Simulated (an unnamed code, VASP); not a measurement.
**Be7S in VASP and in the unnamed code**

INCAR

```
SYSTEM = Be7S
PREC = Accurate ; ENCUT = 600
EDIFF = 1E-7 ; ISMEAR = 0
SIGMA = 0.1 ; LREAL = .FALSE.
LASPH = .TRUE. ; NELM = 60
ALGO = Normal ; ISIF = 3
LWAVE = .FALSE. ; LCHARG = .FALSE.
GGA = PE ; IBRION = 2
NSW = 100 ; EDIFFG = -0.01
```

Contents of KPOINTS:

```
regular mesh
0
G
  10 10 4
  0 0 0
```

POSCAR

```
Be7S
1.0
    3.1359579552      0.0000000000      0.0000000000
    0.0000000000      3.1359579552      0.0000000000
    0.0000000000      0.0000000000      8.5425994444
Be S
7 1
Direct
    0.0000000000      0.5000000000      0.6708493694
    0.5000000000      0.5000000000      0.0000000000
    0.5000000000      0.0000000000      0.6708493694
    0.0000000000      0.5000000000      0.3291506306
    0.5000000000      0.0000000000      0.3291506306
    0.0000000000      0.0000000000      0.5000000000
    0.5000000000      0.5000000000      0.5000000000
    0.0000000000      0.0000000000      0.0000000000
```

Input for the unnamed code:

```yaml
crystal:
  lattice:
    - [3.1359579552, 0.0, 0.0]
    - [0.0, 3.1359579552, 0.0]
    - [0.0, 0.0, 8.5425994444]
  atoms:
    - { symbol: Be, position: [0.0, 0.5, 0.6708493694] }
    - { symbol: Be, position: [0.5, 0.5, 0.0] }
    - { symbol: Be, position: [0.5, 0.0, 0.6708493694] }
    - { symbol: Be, position: [0.0, 0.5, 0.3291506306] }
    - { symbol: Be, position: [0.5, 0.0, 0.3291506306] }
    - { symbol: Be, position: [0.0, 0.0, 0.5] }
    - { symbol: Be, position: [0.5, 0.5, 0.5] }
    - { symbol: S, position: [0.0, 0.0, 0.0] }
basis:
  ecutwfc: 420
kpoints:
  mp_grid: { grid: [10, 10, 4] }
hamiltonian:
  xc: pbe
scf:
  occupations: { method: gaussian, width: 0.1 }
output:
  forces: true
  stress: true
  eigenvalues: true
relax:
  adjacent_minimum: "off"
  f_tol: 0.01
  max_steps: 80
  cell: { stress_tol: 0.05 }
```

Alike in both runs: task relaxation of cell and atoms; functional PBE; k mesh 10 × 10 × 4; occupations gaussian, width 0.1 eV; no spin polarisation.

```csv
,VASP,unnamed code
version,VASP 6.6.1,unnamed code
potentials or method,"VASP PAW PBE potentials, release 64 (Be, S)","scalar-relativistic, plane waves, PAW"
plane-wave cutoff (eV),600,420
valence electrons in the cell,20,20
```

|  | VASP | unnamed code | unnamed code less VASP |
| --- | --- | --- | --- |
| gap on the k mesh at the Fermi level, each at its own relaxed structure (eV) | none | none | - |
| relaxed volume (Å³/atom) | 10.50 | 10.50 | 0.000 |
| relaxed length of the cell vector where the two differ most in proportion (Å) | 3.136 | 3.136 | 0.0000 |

A gap of «none» marks a metal or a gap that the smearing closes.

Noted on VASP's run: the relaxation stopped at its first step, so nothing moved.

How long it took:

|  | VASP | unnamed code |
| --- | --- | --- |
| wall time | not given | 12 s |
| run on | 1 core | 1 thread |
| processor | Intel Xeon 6975P-C (Granite Rapids) | AMD EPYC 7R43 (Zen 3) |
| launch command | `mpirun -np 1 vasp_std > vasp.out` | `dft run input.yaml --threads 1 --pin off --max-ram 2560MiB --backend cpu --events-out ev --progress --plain --runs-dir out` |

Each time is that of a single run on a shared host, so it is rough. The unnamed code's time covers its whole relaxation, of 2 steps. The unnamed code was a development build.
